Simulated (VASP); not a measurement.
A run of VASP 6.6.1 is set up as follows.

File POSCAR:

```
GaSe
1.0
    3.7718402905      0.0000000029      0.0000000000
   -1.8859201478      3.2665095092      0.0000000000
    0.0000000000      0.0000000000     16.6868183330
Ga Se
4 4
Direct
    0.3333333333      0.6666666667      0.1769065836
    0.6666666667      0.3333333333      0.6769065836
    0.6666666667      0.3333333333      0.8230934164
    0.3333333333      0.6666666667      0.3230934164
    0.3333333333      0.6666666667      0.6078106274
    0.6666666667      0.3333333333      0.1078106274
    0.6666666667      0.3333333333      0.3921893726
    0.3333333333      0.6666666667      0.8921893726
```

The input INCAR.step1:

```
SYSTEM = GaSe
ALGO = Normal ; EDIFF = 1E-5
ENCUT = 550 ; GGA = PE
GGA_COMPAT = .False. ; ISMEAR = 0
LASPH = .True. ; LCHARG = .False.
LREAL = .False. ; LWAVE = .True.
NBANDS = 48 ; NELM = 120
PREC = Accurate ; SIGMA = 0.02
```

File INCAR.step2:

```
SYSTEM = GaSe
ALGO = Normal ; EDIFF = 1E-6
ENCUT = 550 ; GGA_COMPAT = .False.
ISIF = 2 ; ISMEAR = 0
ISTART = 1 ; LASPH = .True.
LCHARG = .True. ; LELF = .True.
LMIXTAU = .True. ; LREAL = .False.
LVHAR = .True. ; LWAVE = .False.
METAGGA = R2SCAN ; NBANDS = 48
NELM = 120 ; PREC = Accurate
SIGMA = 0.02
```

Contents of KPOINTS:

```
k-points
0
Gamma
  9 9 2
  0 0 0
```

Potentials or basis: VASP PAW PBE potentials, release 64 (Ga_d, Se).

The run is started by

```sh
$ cat potpaw_PBE.64/Ga_d/POTCAR potpaw_PBE.64/Se/POTCAR > POTCAR
$ cp INCAR.step1 INCAR
$ mpirun -np 1 vasp_std > vasp.out
$ cp INCAR.step2 INCAR
$ mpirun -np 1 vasp_std > vasp.out
```

(1) Estimate the pressure.

(2) Predict the largest force.

(3) Predict the band gap on the k mesh.

## Answers

(1) 0.1 GPa.

(2) 0.021 eV/Å.

(3) 1.57 eV.

Caveat: the PAW data sets were made with another functional, which shifts forces and pressure a little.

Timing: the r2SCAN single point behind this (8 atoms in its input) needed 27 min on one MPI rank of virtual AMD Turin. The host was shared with other jobs, which can slow a run.
